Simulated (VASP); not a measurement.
# CrTe16Mo7 (P-6m2) in VASP: single point with PBEsol

Aim: the single point of CrTe16Mo7 with PBEsol.

Program: VASP 6.6.1. These are calculated values, not measurements. Logs are shortened: lines on timing, memory, paths and dates and some standing lists are left out, and cuts for length are marked.

## Step 1: The cell of the first run

It takes space group P-6m2 (No. 187, hexagonal). Conventional cell: a = 7.036 Å, b = 7.036 Å, c = 13.974 Å, α = 90.00°, β = 90.00°, γ = 120.00°. Te (site symmetry 3m) has 3 Mo at 2.71 Å and 7 Te at 3.52 to 3.59 Å within 3.6 Å. Within 3.6 Å of Te (site symmetry m) lie 3 Mo at 2.71 Å and 7 Te at 3.52 to 3.60 Å. Te (site symmetry m) has 1 Cr at 2.70 Å and 2 Mo at 2.72 Å and 7 Te at 3.50 to 3.60 Å within 3.6 Å. Te (site symmetry 3m) has 3 Mo at 2.71 Å and 7 Te at 3.52 to 3.58 Å within 3.6 Å. Cr (site symmetry -6m2) has 6 Te at 2.70 Å and 6 Mo at 3.52 Å within 3.6 Å. Mo (site symmetry mm2) has 6 Te at 2.71 to 2.72 Å and 4 Mo at 3.51 to 3.52 Å and 2 Cr at 3.52 Å within 3.6 Å. Within 3.6 Å of Mo (site symmetry mm2) lie 6 Te at 2.71 Å and 6 Mo at 3.51 to 3.52 Å. Mo (site symmetry -6m2) has 6 Te at 2.71 Å and 6 Mo at 3.52 Å within 3.6 Å.

## Step 2: Single point, PBEsol, collinear spin, ferromagnetic start

Contents of INCAR:

```
PREC = Accurate ; ENCUT = 520
EDIFF = 1E-6 ; ISMEAR = 0
SIGMA = 0.05 ; LREAL = Auto
LASPH = T ; NELM = 150
ALGO = Normal ; ISIF = 2
LWAVE = F ; LCHARG = F
ISPIN = 2 ; MAGMOM = 0 0 0 0 0 0 0 0 0 0 0 0 0 0 0 0 2 0 0 0 0 0 0 0
LORBIT = 11 ; LMAXMIX = 4
GGA = PS ; NBANDS = 125
LUSENCCL = F
```

Contents of KPOINTS:

```
regular mesh
0
Gamma
  3 3 2
```

Contents of POSCAR:

```
CrTe16Mo7
1.0
    7.0363995000      0.0000000000      0.0000000000
   -3.5181998000      6.0937007000      0.0000000000
    0.0000000000      0.0000000000     13.9736000000
Te Cr Mo
16 1 7
Direct
    0.1666666667      0.3333333333      0.6217137357
    0.1667203194      0.8333601597      0.6213134879
    0.6666398403      0.3332796806      0.6213134879
    0.6666398403      0.8333601597      0.6213134879
    0.3322740456      0.1677259544      0.1212727089
    0.3322740456      0.6645480911      0.1212727089
    0.8354519089      0.1677259544      0.1212727089
    0.8333333333      0.6666666667      0.1218475606
    0.1666666667      0.3333333333      0.8782862643
    0.1667203194      0.8333601597      0.8786865121
    0.6666398403      0.3332796806      0.8786865121
    0.6666398403      0.8333601597      0.8786865121
    0.3322740456      0.1677259544      0.3787272911
    0.3322740456      0.6645480911      0.3787272911
    0.8354519089      0.1677259544      0.3787272911
    0.8333333333      0.6666666667      0.3781524394
    0.1666666667      0.3333333333      0.2500000000
    0.1672657542      0.8336328771      0.2500000000
    0.6663671229      0.3327342458      0.2500000000
    0.6663671229      0.8336328771      0.2500000000
    0.3335278702      0.1664721298      0.7500000000
    0.3335278702      0.6670557404      0.7500000000
    0.8329442596      0.1664721298      0.7500000000
    0.8333333333      0.6666666667      0.7500000000
```

Potentials or basis: VASP PAW PBE potentials, release 64 (Te, Cr_pv, Mo_sv).

Launch:

```sh
$ cat potpaw_PBE.64/Te/POTCAR potpaw_PBE.64/Cr_pv/POTCAR potpaw_PBE.64/Mo_sv/POTCAR > POTCAR
$ mpirun -np 1 vasp_std > vasp.out
```

OUTCAR:

```text
PREC = Accurate
   ENCUT = 520
   EDIFF = 1E-6
   ISMEAR = 0
   LREAL = Auto
   LASPH = T
   NELM = 150
   ISIF = 2
   ISPIN = 2
   LORBIT = 11
   GGA = PS

 ion  position               nearest neighbor table
   1  0.167  0.333  0.622-  23 2.71  22 2.71  21 2.71   4 3.52   4 3.52   3 3.52   3 3.52   2 3.52
                             2 3.52   9 3.59
   2  0.167  0.833  0.621-  21 2.71  22 2.71  24 2.71   3 3.52   4 3.52   1 3.52   1 3.52   3 3.52
                             4 3.52  10 3.60
   3  0.667  0.333  0.621-  21 2.71  23 2.71  24 2.71   2 3.52   4 3.52   1 3.52   1 3.52   2 3.52
                             4 3.52  11 3.60
   4  0.667  0.833  0.621-  22 2.71  23 2.71  24 2.71   2 3.52   3 3.52   1 3.52   1 3.52   2 3.52
                             3 3.52  12 3.60
   5  0.332  0.168  0.121-  17 2.70  19 2.72  18 2.72   7 3.50   6 3.50   8 3.52   8 3.52   7 3.54
                             6 3.54  13 3.60
   6  0.332  0.665  0.121-  17 2.70  20 2.72  18 2.72   7 3.50   5 3.50   8 3.52   8 3.52   7 3.54
                             5 3.54  14 3.60
   7  0.835  0.168  0.121-  17 2.70  20 2.72  19 2.72   6 3.50   5 3.50   8 3.52   8 3.52   6 3.54
                             5 3.54  15 3.60
   8  0.833  0.667  0.122-  18 2.71  19 2.71  20 2.71   5 3.52   5 3.52   6 3.52   6 3.52   7 3.52
                             7 3.52  16 3.58
   9  0.167  0.333  0.878-  23 2.71  22 2.71  21 2.71  12 3.52  12 3.52  11 3.52  11 3.52  10 3.52
[... 9 lines left out ...]
  14  0.332  0.665  0.379-  17 2.70  20 2.72  18 2.72  15 3.50  13 3.50  16 3.52  16 3.52  15 3.54
                            13 3.54   6 3.60
  15  0.835  0.168  0.379-  17 2.70  20 2.72  19 2.72  14 3.50  13 3.50  16 3.52  16 3.52  14 3.54
                            13 3.54   7 3.60
  16  0.833  0.667  0.378-  18 2.71  19 2.71  20 2.71  13 3.52  13 3.52  14 3.52  14 3.52  15 3.52
                            15 3.52   8 3.58
  17  0.167  0.333  0.250-   7 2.70  15 2.70  14 2.70   6 2.70   5 2.70  13 2.70
  18  0.167  0.834  0.250-   8 2.71  16 2.71  13 2.72   5 2.72  14 2.72   6 2.72
  19  0.666  0.333  0.250-   8 2.71  16 2.71  13 2.72   5 2.72  15 2.72   7 2.72
  20  0.666  0.834  0.250-   8 2.71  16 2.71  14 2.72   6 2.72  15 2.72   7 2.72
  21  0.334  0.166  0.750-   1 2.71   9 2.71   3 2.71  11 2.71  10 2.71   2 2.71
  22  0.334  0.667  0.750-   1 2.71   9 2.71   4 2.71  12 2.71  10 2.71   2 2.71
  23  0.833  0.166  0.750-   1 2.71   9 2.71   4 2.71  12 2.71  11 2.71   3 2.71
  24  0.833  0.667  0.750-   2 2.71  10 2.71   3 2.71  11 2.71   4 2.71  12 2.71

  LATTYP: Found a hexagonal cell.
 ALAT       =     7.0363995000
 C/A-ratio  =     1.9859020228

  Lattice vectors:

 A1 = (   7.0363995000,   0.0000000000,   0.0000000000)
 A2 = (  -3.5181998000,   6.0937007000,   0.0000000000)
 A3 = (   0.0000000000,   0.0000000000,  13.9736000000)

Analysis of symmetry for initial positions (statically):
=====================================================================
 Subroutine PRICEL returns:
 Original cell was already a primitive cell.

 Routine SETGRP: Setting up the symmetry group for a
 hexagonal supercell.

 Subroutine GETGRP returns: Found 12 space group operations
 (whereof  2 operations were pure point group operations)
 out of a pool of 24 trial point group operations.

The static configuration has the point symmetry C_1h.
 The point group associated with its full space group is D_3h.

Analysis of symmetry for dynamics (positions and initial velocities):
=====================================================================
 Subroutine PRICEL returns:
 Original cell was already a primitive cell.

 Routine SETGRP: Setting up the symmetry group for a
 hexagonal supercell.

 Subroutine GETGRP returns: Found 12 space group operations
 (whereof  2 operations were pure point group operations)
 out of a pool of 24 trial point group operations.

The dynamic configuration has the point symmetry C_1h.
 The point group associated with its full space group is D_3h.

Analysis of structural, dynamic, and magnetic symmetry:
=====================================================================
 Subroutine PRICEL returns:
 Original cell was already a primitive cell.

 Routine SETGRP: Setting up the symmetry group for a
 hexagonal supercell.

 Subroutine GETGRP returns: Found 12 space group operations
 (whereof  2 operations were pure point group operations)
 out of a pool of 24 trial point group operations.

The overall configuration has the point symmetry C_1h.
 The point group associated with its full space group is D_3h.

[... 114 lines left out ...]
   PREC   = accura    normal or accurate (medium, high low for compatibility)
   ISTART =      0    job   : 0-new  1-cont  2-samecut
   ICHARG =      2    charge: 1-file 2-atom 10-const
   ISPIN  =      2    spin polarized calculation?
   LNONCOLLINEAR =      F non collinear calculations
   LSORBIT =      F    spin-orbit coupling
   LASPH  =      T    aspherical Exc in radial PAW
   ENCUT  =  520.0 eV  38.22 Ry    6.18 a.u.  13.08 13.08 25.98*2*pi/ulx,y,z
   NELM   =    150;   NELMIN=  2; NELMDL= -5     # of ELM steps
   EDIFF  = 0.1E-05   stopping-criterion for ELM
   LREAL  =      T    real-space projection
   EDIFFG = 0.1E-04   stopping-criterion for IOM
   NSW    =      0    number of steps for IOM
   IBRION =     -1    ionic relax: 0-MD 1-quasi-New 2-CG
   NFREE  =      0    steps in history (QN), initial steepest desc. (CG)
   ISIF   =      2    stress and relaxation
   ISYM   =      2    0-nonsym 1-usesym 2-fastsym
   POTIM  = 0.5000    time-step for ionic-motion
   TEBEG  =    0.0;   TEEND  =   0.0 temperature during run
   PSTRESS=    0.0 pullay stress
   NELECT =     206.0000    total number of electrons
   NUPDOWN=      -1.0000    fix difference up-down
   EMIN   =  10.00;   EMAX   =-10.00  energy-range for DOS
   EFERMI =   0.00;   METHOD = LEGACY
   ISMEAR =     0;   SIGMA  =   0.05  broadening in eV -4-tet -1-fermi 0-gaus
   EFERMI_NEDOS =   21; number of points for ismear=-14 and -15
   IALGO  =     38    algorithm
   IMIX   =      4    mixing-type and parameters
     AMIX     =   0.40;   BMIX     =  1.00
     AMIX_MAG =   1.60;   BMIX_MAG =  1.00
  volume/ion in A,a.u.               =      24.96       168.47
  Fermi-wavevector in a.u.,A,eV,Ry     =   1.146878  2.167285 17.896143  1.315329
  Thomas-Fermi vector in A             =   2.283561
   LORBIT       =     11    0 simple, 1 ext, 2 COOP (PROOUT), +10 PAW based schemes
   GGA     = PS    functional components
   LHFCALC =     F    Hartree Fock is set to
   AEXX    =    0.0000 exact exchange contribution
   IVDW    =     0    specifies the selected vdW correction
   LEPSILON=     F    determine dielectric tensor
   LRPA    =     F    only Hartree local field effects (RPA)
 spin polarized calculation
 Gauss-broadening in eV      SIGMA  =   0.05
  energy-cutoff  :      520.00
  volume of cell :      599.16
 maximum number of plane-waves:     16173
 NGX is ok and might be reduce to    54

 number of electron     205.9999992 magnetization       0.0001151

 Free energy of the ion-electron system (eV)
  ---------------------------------------------------
  ext. energy  EPLUGINS =         0.00000000
  ---------------------------------------------------
  free energy    TOTEN  =      -155.19954847 eV

  energy without entropy =     -155.19954847  energy(sigma->0) =     -155.19954847

 E-fermi :   8.1860     XC(G=0): -10.5384

 val. band max:        7.8776190309   @ k =   0.0000   0.0000   0.0000
 cond. band min:       8.5845562856   @ k =   0.3333   0.3333   0.0000
 fundamental gap:      0.7069372547
 Fermi energy:         8.1859901408

 spin component 1

 k-point     1 :       0.0000    0.0000    0.0000
  band No.  band energies     occupation
      1     -52.8620      1.00000
      2     -52.8532      1.00000
      3     -52.8523      1.00000
      4     -52.8493      1.00000
      5     -52.8493      1.00000
      6     -52.8448      1.00000
[... 697 lines left out ...]
    114       9.4444      0.00000
    115       9.4563      0.00000
 Fermi energy:         8.1859901408

 spin component 2

 k-point     1 :       0.0000    0.0000    0.0000
  band No.  band energies     occupation
      1     -52.8620      1.00000
      2     -52.8532      1.00000
      3     -52.8526      1.00000
      4     -52.8493      1.00000
      5     -52.8493      1.00000
      6     -52.8451      1.00000
[... 697 lines left out ...]
    114       9.4445      0.00000
    115       9.4563      0.00000
 [bands above 115 left out]

------------------------ aborting loop because EDIFF is reached ----------------------------------------

  FORCE on cell =-STRESS in cart. coord.  units (eV):
  Direction    XX          YY          ZZ          XY          YZ          ZX
  --------------------------------------------------------------------------------------
  -------------------------------------------------------------------------------------
  Total       -6.4268299     -6.4268298     -4.8348569      0.0000001      0.0000000     -0.0000000
  in kB      -17.1857096    -17.1857095    -12.9286832      0.0000001      0.0000000     -0.0000000
  external PRESSURE =     -15.7667008 kB  Pullay stress =       0.0000000 kB

 VOLUME and BASIS-vectors are now :
 -----------------------------------------------------------------------------
  energy-cutoff  :      520.00
  volume of cell :      599.16
      direct lattice vectors                 reciprocal lattice vectors
     7.036399500  0.000000000  0.000000000     0.142118139  0.082051947 -0.000000000
    -3.518199800  6.093700700  0.000000000     0.000000000  0.164103892  0.000000000
     0.000000000  0.000000000 13.973600000     0.000000000 -0.000000000  0.071563520

 POSITION                                       TOTAL-FORCE (eV/Angst)
 -----------------------------------------------------------------------------------
     -0.00000      2.03123      8.68758        -0.000000      0.000000     -0.043426
     -1.75882      5.07825      8.68199        -0.002463     -0.001422     -0.025119
      3.51820      2.03091      8.68199        -0.000000      0.002844     -0.025119
      1.75882      5.07825      8.68199         0.002463     -0.001422     -0.025119
      1.74792      1.02207      1.69462        -0.322452      0.186168      0.454674
     -0.00000      4.04956      1.69462         0.000000     -0.372336      0.454674
[... 16 lines left out ...]
      5.27525      1.01443     10.48020         0.002970      0.001715      0.000000
      3.51820      4.06247     10.48020        -0.000000      0.000000      0.000000
 -----------------------------------------------------------------------------------
    total drift:                                0.000004     -0.000002      0.000000

  FREE ENERGIE OF THE ION-ELECTRON SYSTEM (eV)
  ---------------------------------------------------
  free  energy   TOTEN  =      -155.1995484652 eV

  energy  without entropy=     -155.1995484652  energy(sigma->0) =     -155.19954847

 total charge

# of ion       s       p       d       tot
------------------------------------------
    1        1.386   1.972   0.065   3.423
    2        1.386   1.971   0.065   3.422
    3        1.386   1.971   0.065   3.422
    4        1.386   1.971   0.065   3.422
    5        1.388   1.951   0.060   3.399
    6        1.388   1.951   0.060   3.399
[... 16 lines left out ...]
   23        2.258   6.147   4.000  12.405
   24        2.258   6.146   3.997  12.402
--------------------------------------------------
tot         38.250  80.666  33.178 152.095

 magnetization (x)

# of ion       s       p       d       tot
------------------------------------------
    1        0.000  -0.000   0.000  -0.000
    2       -0.000  -0.000  -0.000  -0.000
    3       -0.000  -0.000  -0.000  -0.000
    4       -0.000  -0.000  -0.000  -0.000
    5       -0.000  -0.000  -0.000  -0.000
    6       -0.000  -0.000  -0.000  -0.000
[... 16 lines left out ...]
   23       -0.000  -0.000  -0.000  -0.000
   24       -0.000  -0.000  -0.000  -0.000
--------------------------------------------------
tot         -0.000  -0.000   0.001   0.000
```

Run time: 6 min. Hardware: 1 × NVIDIA H100 80GB with 1 thread of Intel Xeon 8481C, shared host; peak memory 1.9 GiB.

What came out:

| Property | Result |
| --- | --- |
| Free energy | -155.1995 eV |
| Pressure | -1.6 GPa |
| Largest force | 0.588 eV/Å |
| Band gap on the k mesh | 0.71 eV (least direct gap 0.76 eV) |
| Net moment | 0.00 μB per cell |
| Valence electrons inside the program's atomic spheres | Te 3.42, 3.40 (each value once); Cr 10.68; Mo 12.39, 12.40 (each value once) |

Forces on the atoms (eV/Å):
```
Te   0.000  0.000 -0.043
Te  -0.002 -0.001 -0.025
Te   0.000  0.003 -0.025
Te   0.002 -0.001 -0.025
Te  -0.322  0.186  0.455
Te   0.000 -0.372  0.455
Te   0.322  0.186  0.455
Te   0.000  0.000 -0.033
Te   0.000  0.000  0.043
Te  -0.002 -0.001  0.025
Te   0.000  0.003  0.025
Te   0.002 -0.001  0.025
Te  -0.322  0.186 -0.455
Te   0.000 -0.372 -0.455
Te   0.322  0.186 -0.455
Te   0.000  0.000  0.033
Cr   0.000  0.000  0.000
Mo   0.024  0.014  0.000
Mo   0.000 -0.028  0.000
Mo  -0.024  0.014  0.000
Mo  -0.003  0.002  0.000
Mo   0.000 -0.003  0.000
Mo   0.003  0.002  0.000
Mo   0.000  0.000  0.000
```

Levels at points of the mesh, in eV from the valence-band top:
Spin up:
```
           k point  band 100  band 101  band 102  band 103  band 104  band 105  band 106  band 107
(0.00, 0.00, 0.00)     -0.34     -0.31     -0.28      0.00      0.92      0.92      1.11      1.25
(0.00, 0.00, 0.50)     -0.46     -0.39     -0.08     -0.07      0.92      0.92      1.18      1.27
```
Spin down:
```tsv
k point	band 99	band 100	band 101	band 102	band 103	band 104	band 105	band 106	band 107	band 108
(0.00, 0.00, 0.00)	-0.34	-0.34	-0.31	-0.28	0.00	0.92	0.92	1.11	1.25	1.28
(0.00, 0.00, 0.50)	-0.46	-0.46	-0.39	-0.08	-0.07	0.92	0.92	1.18	1.27	1.27
```

Caveat: the moments typed at the start vanished in this run; the PAW data sets were made with another functional, which shifts forces and pressure a little; spin-orbit coupling is left out, which moves the levels of the heavy elements; this functional lacks dispersion, which binds layers or chains, so the pressure and a relaxed spacing across them are unreliable.
